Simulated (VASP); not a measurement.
# Si5PdW in VASP: further runs, part 3 of 3

VASP 6.6.1.

**5. Single point, PBE**

This run uses another cell than the first one, of 15.74 Å³/atom.

The input, INCAR:

```
PREC = Accurate ; ENCUT = 500
EDIFF = 1E-6 ; ISMEAR = 0
SIGMA = 0.2 ; LREAL = False
LASPH = True ; NELM = 120
ALGO = Normal ; ISIF = 2
LWAVE = False ; LCHARG = False
GGA = PE ; NBANDS = 31
GGA_COMPAT = False
```

The input, KPOINTS:

```
Automatic mesh
0
Gamma
  4 4 3
```

The input, POSCAR:

```
Si5PdW
1.0
    4.4171293869      0.0000000000      0.0000000000
    0.0000000000      4.4171293869      0.0000000000
    0.0000000000      0.0000000000      5.6474333954
Si Pd W
5 1 1
Direct
    0.5000000000      0.0000000000      0.5074393900
    0.0000000000      0.5000000000      0.5074393900
    0.5000000000      0.5000000000      0.2581816071
    0.5000000000      0.0000000000      1.0088525180
    0.0000000000      0.5000000000      1.0088525180
    0.0000000000      0.0000000000      0.7581180500
    0.0000000000      0.0000000000      0.2581180768
```

Potentials or basis: VASP PAW PBE potentials, release 64 (Si, Pd, W_sv).

Command:

```sh
cat potpaw_PBE.64/Si/POTCAR potpaw_PBE.64/Pd/POTCAR potpaw_PBE.64/W_sv/POTCAR > POTCAR
mpirun -np 1 vasp_std > vasp.out
```

OUTCAR:

```text
PREC = Accurate
   ENCUT = 500
   EDIFF = 1E-6
   ISMEAR = 0
   LREAL = False
   LASPH = True
   NELM = 120
   ISIF = 2
   GGA = PE

 ion  position               nearest neighbor table
   1  0.500  0.000  0.507-   3 2.62   3 2.62   7 2.62   7 2.62   6 2.62   6 2.62   4 2.82   4 2.83
                             2 3.12   2 3.12   2 3.12   2 3.12
   2  0.000  0.500  0.507-   3 2.62   3 2.62   7 2.62   7 2.62   6 2.62   6 2.62   5 2.82   5 2.83
                             1 3.12   1 3.12   1 3.12   1 3.12
   3  0.500  0.500  0.258-   1 2.62   2 2.62   1 2.62   2 2.62   4 2.62   4 2.62   5 2.62   5 2.62
                             7 3.12   7 3.12   7 3.12   7 3.12
   4  0.500  0.000  0.009-   7 2.62   7 2.62   3 2.62   3 2.62   6 2.62   6 2.62   1 2.82   1 2.83
                             5 3.12   5 3.12   5 3.12   5 3.12
   5  0.000  0.500  0.009-   7 2.62   7 2.62   3 2.62   3 2.62   6 2.62   6 2.62   2 2.82   2 2.83
                             4 3.12   4 3.12   4 3.12   4 3.12
   6  0.000  0.000  0.758-   1 2.62   2 2.62   2 2.62   1 2.62   4 2.62   5 2.62   5 2.62   4 2.62
                             7 2.82   7 2.82
   7  0.000  0.000  0.258-   4 2.62   5 2.62   5 2.62   4 2.62   2 2.62   1 2.62   1 2.62   2 2.62
                             6 2.82   6 2.82   3 3.12   3 3.12   3 3.12   3 3.12

  LATTYP: Found a simple tetragonal cell.
 ALAT       =     4.4171293869
 C/A-ratio  =     1.2785302174

  Lattice vectors:

 A1 = (   4.4171293869,   0.0000000000,   0.0000000000)
 A2 = (   0.0000000000,   4.4171293869,   0.0000000000)
 A3 = (   0.0000000000,   0.0000000000,   5.6474333954)

Analysis of symmetry for initial positions (statically):
=====================================================================
 Subroutine PRICEL returns:
 Original cell was already a primitive cell.

 Routine SETGRP: Setting up the symmetry group for a
 simple tetragonal supercell.

 Subroutine GETGRP returns: Found  8 space group operations
 (whereof  8 operations were pure point group operations)
 out of a pool of 16 trial point group operations.

The static configuration has the point symmetry C_4v.
[... 133 lines left out ...]
  Thomas-Fermi vector in A             =   2.341234
   LORBIT       =      0    0 simple, 1 ext, 2 COOP (PROOUT), +10 PAW based schemes
   GGA     = PE    functional components
   LHFCALC =     F    Hartree Fock is set to
   AEXX    =    0.0000 exact exchange contribution
   IVDW    =     0    specifies the selected vdW correction
   LEPSILON=     F    determine dielectric tensor
   LRPA    =     F    only Hartree local field effects (RPA)
 non-spin polarized calculation
 Gauss-broadening in eV      SIGMA  =   0.20
  energy-cutoff  :      500.00
  volume of cell :      110.19
 maximum number of plane-waves:      2832
   NGX = 17   NGY = 17   NGZ = 21

 number of electron      44.0000007 magnetization

 Free energy of the ion-electron system (eV)
  ---------------------------------------------------
  ext. energy  EPLUGINS =         0.00000000
  ---------------------------------------------------
  free energy    TOTEN  =       -43.14477779 eV

  energy without entropy =      -43.06893041  energy(sigma->0) =      -43.10685410

 E-fermi :   9.6431     XC(G=0): -11.3843

 val. band max:        9.5620849310   @ k =   0.5000   0.0000   0.3333
 cond. band min:       9.6442543345   @ k =   0.2500   0.2500   0.3333
 fundamental gap:      0.0821694035
 Fermi energy:         9.6431432261

 k-point     1 :       0.0000    0.0000    0.0000
  band No.  band energies     occupation
      1     -64.2627      2.00000
      2     -28.6005      2.00000
      3     -28.5265      2.00000
      4     -28.5265      2.00000
      5      -3.5859      2.00000
      6       0.9041      2.00000
[... 397 lines left out ...]
     30      14.1674      0.00000
     31      14.1959      0.00000

------------------------ aborting loop because EDIFF is reached ----------------------------------------

  FORCE on cell =-STRESS in cart. coord.  units (eV):
  Direction    XX          YY          ZZ          XY          YZ          ZX
  --------------------------------------------------------------------------------------
  -------------------------------------------------------------------------------------
  Total        0.0528419      0.0528419      0.0569044      0.0000000      0.0000000      0.0000000
  in kB        0.7683476      0.7683476      0.8274187      0.0000000      0.0000000      0.0000000
  external PRESSURE =       0.7880380 kB  Pullay stress =       0.0000000 kB

 VOLUME and BASIS-vectors are now :
 -----------------------------------------------------------------------------
  energy-cutoff  :      500.00
  volume of cell :      110.19
      direct lattice vectors                 reciprocal lattice vectors
     4.417129387  0.000000000  0.000000000     0.226391376  0.000000000  0.000000000
     0.000000000  4.417129387  0.000000000     0.000000000  0.226391376  0.000000000
     0.000000000  0.000000000  5.647433395     0.000000000  0.000000000  0.177071588

 POSITION                                       TOTAL-FORCE (eV/Angst)
 -----------------------------------------------------------------------------------
      2.20856      0.00000      2.86573         0.000000     -0.000000     -0.003781
      0.00000      2.20856      2.86573         0.000000     -0.000000     -0.003781
      2.20856      2.20856      1.45806         0.000000      0.000000     -0.001231
      2.20856      0.00000      0.04999         0.000000     -0.000000      0.004046
      0.00000      2.20856      0.04999         0.000000     -0.000000      0.004046
      0.00000      0.00000      4.28142         0.000000     -0.000000      0.000025
      0.00000      0.00000      1.45770        -0.000000     -0.000000      0.000676
 -----------------------------------------------------------------------------------
    total drift:                                0.000000      0.000000      0.000096

  FREE ENERGIE OF THE ION-ELECTRON SYSTEM (eV)
  ---------------------------------------------------
  free  energy   TOTEN  =       -43.1447777899 eV

  energy  without entropy=      -43.0689304085  energy(sigma->0) =      -43.10685410
```

stdout:

```text
POSCAR found type information on POSCAR SiPdW
 POSCAR found :  3 types and       7 ions
 scaLAPACK will be used
 LDA part: xc-table for (Slater+PW92), standard interpolation
 POSCAR, INCAR and KPOINTS ok, starting setup
 FFT: planning ... GRIDC
 FFT: planning ... GRID_SOFT
 FFT: planning ... GRID
 WAVECAR not read
 entering main loop
```

It took 32 s on 1 thread of Intel Xeon (Emerald Rapids), shared host; peak memory 0.21 GiB.

What came out:

```
Free energy            : -43.1448 eV
Pressure               : 0.1 GPa
Largest force          : 0.004 eV/Å
Band gap on the k mesh : zero (bands 22 and 23 overlap by 0.71 eV)
```

Forces on the atoms (eV/Å):
```
Si   0.000  0.000 -0.004
Si   0.000  0.000 -0.004
Si   0.000  0.000 -0.001
Si   0.000  0.000  0.004
Si   0.000  0.000  0.004
Pd   0.000  0.000  0.000
W    0.000  0.000  0.001
```

Caveat: the k points lie up to 0.37 Å⁻¹ apart, too coarse for converged energies and pressures of a metal; spin-orbit coupling is left out, which moves the levels of the heavy elements.

**6. The runs side by side**

```csv
task,spin,cell,k mesh,cutoff (eV),smearing,gap on the mesh (eV),pressure (GPa),largest force (eV/Å)
single point,collinear,"a = 4.322, b = 4.322, c = 5.919 Å, 7 atoms, atomic positions A",4 × 4 × 4,520,gaussian 0.1 eV,none,0.0,0.04
relaxation of cell and atoms,off,"relaxed from a = 3.827, b = 3.827, c = 7.170 Å, 7 atoms, atomic positions B",8 × 8 × 4,600,gaussian 0.1 eV,none,0.0,-
single point,off,"a = 4.310, b = 4.310, c = 5.932 Å, 7 atoms, atomic positions C",4 × 4 × 3,500,gaussian 0.2 eV,none,0.4,0.04
single point,off,"a = 4.417, b = 4.417, c = 5.647 Å, 7 atoms, atomic positions D",4 × 4 × 3,500,gaussian 0.2 eV,none,0.1,-
```

Alike in all rows: level PBE; potentials or basis VASP PAW PBE potentials, release 64 (Si, Pd, W_sv).

Caveats: some runs use coarse meshes; spin-orbit coupling is left out, which moves the levels of the heavy elements.

Absolute energies hang on the potentials; compare differences alone.

The gap in the log of VASP goes by the Fermi energy; the results here count the filled bands.